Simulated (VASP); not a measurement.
The system is CeF2.

```
Ce F
1.0
     3.31391    0.00000    0.00000
    -1.65695    2.86993    0.00000
     0.00000    0.00000    5.34602
Ce F
1 2
Direct
  0.00000 0.00000 0.00000
  0.33333 0.66667 0.25200
  0.66667 0.33333 0.74800
```

| Item | Value |
| --- | --- |
| Program | VASP 6.6.1 |
| Task | relaxation of cell and atoms |
| Functional | PBEsol |
| Potentials or basis | VASP PAW PBE potentials, release 64 (Ce, F) |
| Cutoff | 600 eV |
| k mesh | 10 × 10 × 6 |
| Occupations | gaussian, width 0.05 eV |
| Spin | collinear spin, ferromagnetic start |
| Starting moments | [1.0, 0.0, 0.0] μB |

At the start: pressure 7.4 GPa; volume 16.95 Å³/atom.

How do energy, volume and symmetry change on relaxing?

Over 10 steps the energy falls by 29.6 meV/atom and the volume is 17.88 Å³/atom (+5.5 %); space group P-3m1 (No. 164, to 0.1 Å) before and after; moment 0.00 μB per cell.

Step by step:
```
step  energy change (eV)  largest force (eV/Å)  pressure (GPa)  volume (Å³)
   1              0.0000                0.9455            7.41        50.84
   2             -0.0239                0.6597           -5.14        56.83
   3             -0.0887                0.0102           -0.13        53.92
   4             -0.0887                0.0264            0.00        53.86
   5             -0.0887                0.0235           -0.02        53.82
   6             -0.0888                0.0144            0.00        53.71
   7             -0.0887                0.0044            0.05        53.49
   8             -0.0889                0.0107           -0.03        53.66
   9             -0.0888                0.0061            0.01        53.61
  10             -0.0889                0.0086            0.03        53.64
```

Final structure:
```
Ce F
1.0
     3.36768    0.00000    0.00000
    -1.68384    2.91649    0.00000
     0.00000    0.00000    5.46133
Ce F
1 2
Direct
  0.00000 0.00000 0.00000
  0.33333 0.66667 0.25746
  0.66667 0.33333 0.74254
```

Caveat: the magnetic or orbital state may not be the lowest; the moments typed at the start vanished in this run; the PAW data sets were made with another functional, which shifts forces and pressure a little; semilocal functionals describe open f shells poorly, which spoils levels, moments and volumes.

Run time: the PBEsol cell relaxation behind this (3 atoms in its input) took 8.8 min of wall time on one MPI rank of Intel Xeon 6975P-C (Granite Rapids). Launch command: `mpirun -np 1 vasp_std > vasp.out`. The host was shared with other jobs.
